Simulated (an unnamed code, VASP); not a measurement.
TlCl in VASP and in the unnamed code

INCAR

```
  PREC = Accurate
  ENCUT = 500
  EDIFF = 1E-6
  ISMEAR = 0
  SIGMA = 0.01
  LREAL = False
  LASPH = True
  NELM = 200
  ALGO = Normal
  ISIF = 2
  LWAVE = False
  LCHARG = True
  MAGMOM = 0 0 0 0 0 0
  LORBIT = 11
  LSORBIT = True
  GGA_COMPAT = False
  LORBMOM = True
  GGA = CA
  LVHAR = True
  NBANDS = 32
```

File KPOINTS:

```
regular mesh
0
Gamma
  6 6 6
```

The input POSCAR:

```
TlCl
1.0
    3.7123607147      0.0000000000      0.0000000000
    0.0000000000      3.7123607147      0.0000000000
    0.0000000000      0.0000000000      3.7123607147
Tl Cl
1 1
Direct
    0.0000000000      0.0000000000      0.0000000000
    0.5000000000      0.5000000000      0.5000000000
```

Input for the unnamed code:

```yaml
crystal:
  lattice:
    - [3.7123607147, 0.0, 0.0]
    - [0.0, 3.7123607147, 0.0]
    - [0.0, 0.0, 3.7123607147]
  atoms:
    - { symbol: Tl, position: [0.0, 0.0, 0.0] }
    - { symbol: Cl, position: [0.5, 0.5, 0.5] }
kpoints:
  mp_grid: { grid: [6, 6, 6] }
scf:
  occupations: { method: fixed }
  convergence: { dr2_threshold: 1.0e-10 }
hamiltonian:
  xc: lda
  pseudopotentials: { kind: all_electron, lapw: { basis_error: 0.0005 } }
magnetization:
  noncollinear: true
  spin_orbit: true
output:
  forces: true
  stress: true
  eigenstates:
    kpoints:
      - [0.0, 0.0, 0.0]
      - [0.5, 0.5, 0.5]
      - [0.0, 0.0, 0.5]
      - [0.0, 0.5, 0.0]
      - [0.5, 0.0, 0.0]
      - [-0.5, -0.5, 0.0]
      - [-0.5, 0.0, -0.5]
      - [0.0, -0.5, -0.5]
  eigenvalues: true
```

Alike in both runs: task single point; functional LDA; k mesh 6 × 6 × 6; non-collinear spin, spin-orbit coupling.

|  | VASP | unnamed code |
| --- | --- | --- |
| version | VASP 6.6.1 | unnamed code |
| potentials or method | VASP PAW LDA potentials, release 64 (Tl_d, Cl), cutoff 500 eV | all-electron LAPW |
| occupations | gaussian, width 0.01 eV | fixed |

The unnamed code gave:

- pressure (GPa): -0.8

**Question.** Which values does VASP return?

**Answer.** Pressure (GPa): -0.7.

LDA's correlation is that of Perdew and Zunger in VASP and of Perdew and Wang (1992) in the unnamed code. The unnamed code ran all-electron here, and VASP with PAW potentials.

Time and hardware:

|  | VASP | unnamed code |
| --- | --- | --- |
| wall time | not given | 67 s |
| run on | 1 core | 1 thread |
| processor | Intel Xeon 6975P-C (Granite Rapids) | Arm Neoverse V2 |
| launch command | `mpirun -np 1 vasp_ncl > vasp.out` | `dft run input.yaml --threads 1 --pin off --max-ram 3072MiB --backend cpu --events-out ev --progress --plain --runs-dir out` |

Each time is that of a single run on a host shared with other jobs, which can slow it. A time includes anything else that the run computed. The unnamed code was a development build.
